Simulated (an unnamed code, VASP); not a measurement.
**Ti: VASP beside the unnamed code**

```
Ti
1.0
     3.69820    0.00000    0.00000
    -1.84910    3.20273    0.00000
     0.00000    0.00000    6.10041
Ti
2
Cartesian
  0.0000 2.1352 1.5251
  1.8491 1.0676 4.5753
```

Alike in both runs: task relaxation of cell and atoms; functional PBEsol; k mesh 6 × 6 × 4; occupations gaussian, width 0.1 eV; no spin polarisation.

|  | VASP | unnamed code |
| --- | --- | --- |
| version | VASP 6.6.1 | unnamed code |
| potentials or method | VASP PAW PBE potentials, release 64 (Ti_sv), cutoff 600 eV | scalar-relativistic, plane waves, PAW |
| valence electrons in the cell | 24 | 24 |

The unnamed code gave:

```
gap on the k mesh at the Fermi level, each at its own relaxed structure (eV) : none
relaxed volume (Å³/atom)                                                     : 16.71
relaxed cell length with the largest relative difference (Å)                 : 4.628
```

What did VASP give for the same quantities?

gap on the k mesh at the Fermi level, each at its own relaxed structure (eV): none; relaxed volume (Å³/atom): 16.67; relaxed cell length with the largest relative difference (Å): 4.623.

VASP's potentials were made for PBE, not for PBEsol. A gap of «none» marks a metal or a gap that the smearing closes.

Noted on VASP's run: the volume moved by over 15 %.

Run times:

- unnamed code: 6.4 s of wall time on 1 thread of an AMD EPYC 9R14 (Zen 4), started by `dft run input.yaml --threads 1 --pin off --max-ram 2560MiB --backend cpu --events-out ev --progress --plain --runs-dir out`.

Each time is that of a single run on a host shared with other jobs, which can slow it. The unnamed code's time covers its whole relaxation, of 9 steps. The unnamed code was a development build. These times show the scale of the cost.
